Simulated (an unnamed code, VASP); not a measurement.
## Sn: VASP beside the unnamed code

```xyz
2
Lattice="0.0000 3.2456 3.2456 3.2456 0.0000 3.2456 3.2456 3.2456 0.0000" Properties=species:S:1:pos:R:3 pbc="T T T"
Sn    3.2456    3.2456    3.2456
Sn    4.8684    4.8684    4.8684
```

Alike in both runs: task electric field gradients; functional PBEsol; k mesh 9 × 9 × 9; occupations fermi-dirac, width 0.03 eV; no spin polarisation.

```csv
,VASP,unnamed code
version,VASP 6.6.1,unnamed code
potentials or method,"VASP PAW PBE potentials, release 64 (Sn_d)","PAW with the unnamed code's default frozen-core files, scalar-relativistic"
plane-wave cutoff (eV),400,420
valence electrons in the cell,28,28
```

|  | VASP | unnamed code | unnamed code less VASP |
| --- | --- | --- | --- |
| pressure (GPa) | 0.9 | 1.0 | +0.07 |

VASP's potentials were made for PBE, not for PBEsol.

How long it took:

|  | VASP | unnamed code |
| --- | --- | --- |
| wall time | not given | 2.6 s |
| run on | 1 core | 1 thread |
| processor | Intel Xeon 8259CL | Intel Xeon 6975P-C (Granite Rapids) |
| launch command | `mpirun -np 1 vasp_std > vasp.out` | `dft run input.yaml --threads 1 --pin off --max-ram 2048MiB --backend cpu --events-out ev --progress --plain --runs-dir out` |

Each run was timed once on a host shared with other jobs, which can slow it. A time includes anything else that the run computed. The unnamed code was a development build. These times show the scale of the cost.
